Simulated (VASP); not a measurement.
A run of VASP 6.6.1:

Contents of INCAR:

```
PREC = Accurate ; ENCUT = 520
EDIFF = 1E-6 ; ISMEAR = 0
SIGMA = 0.1 ; LREAL = False
LASPH = True ; NELM = 80
ALGO = Fast ; ISIF = 2
LWAVE = False ; LCHARG = False
GGA = PE ; NBANDS = 42
```

The input KPOINTS:

```
regular mesh
0
Gamma
  6 6 6
```

Contents of POSCAR:

```
TaAu2
1.0
   -1.4716264603      1.4716264603     12.8426681889
    1.4716264603     -1.4716264603     12.8426681889
    1.4716264603      1.4716264603    -12.8426681889
Ta Au
2 4
Direct
    0.0000000000      0.0000000000      0.0000000000
    0.7500000000      0.2500000000      0.5000000000
    0.4231194444      0.4231194444      0.0000000000
    0.1731194444      0.6731194444      0.5000000000
    0.3268805556      0.8268805556      0.5000000000
    0.5768805556      0.5768805556      0.0000000000
```

Potentials or basis: VASP PAW PBE potentials, release 64 (Ta_pv, Au).

Command:

```sh
$ cat potpaw_PBE.64/Ta_pv/POTCAR potpaw_PBE.64/Au/POTCAR > POTCAR
$ mpirun -np 1 vasp_std > vasp.out
```

Hardware: 1 thread of AMD EPYC 9R45 96-Core Processor (Zen 5), with other jobs on the host.

Problem. How long does it take, and how much memory?

Solution. Wall time 33 min on 1 thread of AMD EPYC 9R45 96-Core Processor (Zen 5), on a shared host, peak memory 1.7 GiB. Counts: scf iterations 16, k points 30.
